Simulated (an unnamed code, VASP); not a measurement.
**FeNi: VASP beside the unnamed code**

File POSCAR:

```
FeNi
1.0
    2.5330000000      0.0000000000      0.0000000000
    0.0000000000      2.5330000000      0.0000000000
    0.0000000000      0.0000000000      3.5820000000
Fe Ni
1 1
Direct
    0.0000000000      0.0000000000      0.0000000000
    0.5000000000      0.5000000000      0.5000000000
```

Contents of INCAR.step1:

```
ALGO = Normal
EDIFF = 1E-4
ENCUT = 520
GGA = PE
ISMEAR = 0
LASPH = T
LCHARG = F
LREAL = F
LWAVE = T
NBANDS = 16
NELM = 80
PREC = Accurate
SIGMA = 0.1
```

The input INCAR.step2:

```
ALGO = Normal
EDIFF = 1E-7
ENCUT = 520
ISIF = 2
ISMEAR = 0
ISTART = 1
LASPH = T
LCHARG = F
LMIXTAU = T
LREAL = F
LWAVE = F
METAGGA = R2SCAN
NBANDS = 16
NELM = 80
PREC = Accurate
SIGMA = 0.1
```

Contents of KPOINTS:

```
k-points
0
Gamma
  16 16 12
```

Input for the unnamed code:

```yaml
crystal:
  lattice:
    - [2.533, 0.0, 0.0]
    - [0.0, 2.533, 0.0]
    - [0.0, 0.0, 3.582]
  atoms:
    - { symbol: Fe, position: [0.0, 0.0, 0.0] }
    - { symbol: Ni, position: [0.5, 0.5, 0.5] }
basis:
  ecutwfc: 500
kpoints:
  mp_grid: { grid: [16, 16, 12] }
hamiltonian:
  xc: r2scan
scf:
  occupations: { method: gaussian, width: 0.1 }
  lower_state_search: "off"
output:
  forces: true
  stress: true
  eigenvalues: true
```

Alike in both runs: task single point; functional r2SCAN; k mesh 16 × 16 × 12; occupations gaussian, width 0.1 eV; no spin polarisation.

|  | VASP | unnamed code |
| --- | --- | --- |
| version | VASP 6.6.1 | unnamed code |
| potentials or method | VASP PAW PBE potentials, release 64 (Fe, Ni), cutoff 520 eV | scalar-relativistic, plane waves, PAW |
| valence electrons in the cell | 18 | 34 |

```csv
,VASP,unnamed code,unnamed code less VASP
gap on the k mesh at the Fermi level (eV),none,none,-
pressure (GPa),-24.2,-24.9,-0.69
"traceless stress, the component that is largest in VASP (GPa)",3.22,3.26,+0.037
```

VASP's potentials were made for PBE, not for r2SCAN. A gap of «none» marks a metal or a gap that the smearing closes. The functional is the same, so the differences come from potentials, cutoffs and numerics. VASP's potentials hold 18 valence electrons a cell and the unnamed code's 34, so a difference there can come from the potentials and not from the codes.

Cost of the runs:

|  | VASP | unnamed code |
| --- | --- | --- |
| wall time | not given | 30 s |
| run on | 1 core | 1 thread |
| processor | Intel Xeon 6975P-C (Granite Rapids) | Arm Neoverse V1 |
| launch command | `mpirun -np 1 vasp_std > vasp.out` | `dft run input.yaml --threads 1 --pin off --max-ram 2560MiB --backend cpu --events-out ev --progress --plain --runs-dir out` |

Each time is that of a single run on a host shared with other jobs, which can slow it. A run may also have computed things that aren't shown. The unnamed code was a development build.
